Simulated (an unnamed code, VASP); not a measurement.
# One calculation of B, two programs

INCAR

```
  ALGO = Normal
  EDIFF = 1E-7
  EDIFFG = -0.01
  ENCUT = 1230
  GGA = PE
  GGA_COMPAT = F
  IBRION = 2
  ISIF = 3
  ISMEAR = -1
  LASPH = T
  LCHARG = F
  LREAL = F
  LWAVE = F
  NELM = 120
  NELMIN = 4
  NSW = 80
  PREC = Accurate
  SIGMA = 0.1
```

File KPOINTS:

```
k-points
0
Gamma
  17 17 9
```

The input POSCAR:

```
B
1.0
    2.1005919712      0.0000000000      0.0000000000
   -1.0502959856      1.8191660100      0.0000000000
    0.0000000000      0.0000000000      3.4302666889
B
2
Direct
    0.3333333333      0.6666666667      0.2500000000
    0.6666666667      0.3333333333      0.7500000000
```

Input for the unnamed code:

```yaml
crystal:
  lattice:
    - [2.1005919712, 0.0, 0.0]
    - [-1.0502959856, 1.81916601, 0.0]
    - [0.0, 0.0, 3.4302666889]
  atoms:
    - { symbol: B, position: [0.3333333333, 0.6666666667, 0.25] }
    - { symbol: B, position: [0.6666666667, 0.3333333333, 0.75] }
hamiltonian:
  xc: pbe
  pseudopotentials:
    kind: paw
    paw:
      B: "pseudopotentials/B.paw"
basis:
  ecutwfc: 420
  fft_grid_basis: typed
kpoints:
  mp_grid: { grid: [17, 17, 9], shift: [0, 0, 0] }
magnetization:
  spin_polarized: false
scf:
  occupations: { method: fermi_dirac, width: 0.1 }
relax:
  max_steps: 60
  f_tol: 0.01
  cell: {}
```

Alike in both runs: task relaxation of cell and atoms; functional PBE; k mesh 17 × 17 × 9; occupations fermi-dirac, width 0.1 eV; no spin polarisation.

```csv
,VASP,unnamed code
version,VASP 6.6.1,unnamed code
potentials or method,"VASP PAW PBE potentials, release 64 (B_h)","plane waves (420 eV) with PAW, scalar-relativistic"
plane-wave cutoff (eV),1230,420
valence electrons in the cell,6,6
```

```csv
,VASP,unnamed code,unnamed code less VASP
relaxed volume (Å³/atom),8.01,11.66,+3.654
relaxed length of the cell vector where the two differ most in proportion (Å),6.296,9.159,+2.8628
```

One of these differences is far larger than is usual between the two programs; its cause wasn't traced.

Noted on VASP's run: the volume moved by over 15 %.
